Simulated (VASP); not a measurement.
Al3SbP2, 6 atoms in the cell. It takes space group I-4m2 (No. 119, tetragonal). The conventional cell has a = 4.018 Å, b = 4.018 Å, c = 17.042 Å, α = 90.00°, β = 90.00°, γ = 90.00°. Within 3.2 Å of P (site symmetry 2mm) lie 4 Al at 2.40 Å. Within 3.2 Å of Al (site symmetry -4m2) lie 4 P at 2.40 Å. Within 3.2 Å of Al (site symmetry 2mm) lie 2 P at 2.40 Å and 2 Sb at 2.60 Å. Sb (site symmetry -4m2) has 4 Al at 2.60 Å within 3.4 Å. 

- Program: VASP 6.6.1
- Task: single point
- Functional: PBE
- Potentials or basis: VASP PAW PBE potentials, release 64 (P, Al, Sb)
- Cutoff: 520 eV
- k mesh: 8 × 8 × 8
- Occupations: gaussian, width 0.01 eV
- Spin: no spin polarisation
- Dipole correction: no
- Further INCAR settings: ALGO = Normal; EDIFF = 1e-06; NBANDS = 21

Potentials or basis: VASP PAW PBE potentials, release 64 (P, Al, Sb).

The run is started by

```console
$ cat potpaw_PBE.64/P/POTCAR potpaw_PBE.64/Al/POTCAR potpaw_PBE.64/Sb/POTCAR > POTCAR
$ mpirun -np 1 vasp_std > vasp.out
```

Hardware: 1 thread of Intel(R) Xeon(R) 6975P-C (Granite Rapids), with other jobs on the host.

Problem. How long does it take, and how much memory?

Solution. Wall time 5 min on 1 thread of Intel(R) Xeon(R) 6975P-C (Granite Rapids), on a shared host, peak memory 0.75 GiB. Counts: scf iterations 12, k points 59.
